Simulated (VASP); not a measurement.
Here is a VASP 6.6.1 calculation.

The input INCAR:

```
SYSTEM = MoS2
PREC     = Accurate       ! precision mode
ENCUT    = 520            ! plane-wave cutoff, eV
EDIFF    = 1E-7           ! SCF threshold, eV
ISMEAR   = 0              ! smearing method
SIGMA    = 0.15           ! smearing width, eV
LREAL    = .FALSE.        ! projectors in reciprocal space
LASPH    = .TRUE.         ! aspherical terms in the spheres
NELM     = 60             ! most SCF steps
ALGO     = Normal         ! electronic algorithm
ISIF     = 2              ! what is computed and relaxed
LWAVE    = .FALSE.        ! write WAVECAR
LCHARG   = .TRUE.         ! write CHGCAR
GGA      = PE             ! functional
IVDW     = 12             ! dispersion correction
LELF     = .TRUE.         ! ELF
LVHAR    = .TRUE.       
NBANDS   = 20             ! bands
```

File KPOINTS:

```
regular mesh
0
G
  18 18 18
  0 0 0
```

POSCAR

```
MoS2
1.0
    1.6877075002      0.9743983796      5.1352255127
   -1.6877075002      0.9743983796      5.1352255127
    0.0000000000     -1.9487967591      5.1352255127
Mo S
1 2
Direct
    0.0000000000      0.0000000000      0.0000000000
    0.7563304588      0.7563304588      0.7563304588
    0.2436695412      0.2436695412      0.2436695412
```

Potentials or basis: VASP PAW PBE potentials, release 64 (Mo_sv, S).

Command:

```console
$ cat potpaw_PBE.64/Mo_sv/POTCAR potpaw_PBE.64/S/POTCAR > POTCAR
$ mpirun -np 1 vasp_std > vasp.out
```

Question: What does it give for the largest force?

Answer: 0.755 eV/Å.

Question: Predict the dispersion energy per atom.

Answer: -0.452 eV.

Forces on the atoms (eV/Å):
```
Mo   0.000  0.000  0.000
S    0.000  0.000  0.755
S    0.000  0.000 -0.755
```

The PBE+D3(BJ) single point behind this (3 atoms in its input) took 8.6 min of wall time on one MPI rank of Intel Xeon 6975P-C (Granite Rapids). The host was shared with other jobs, which can slow a run.
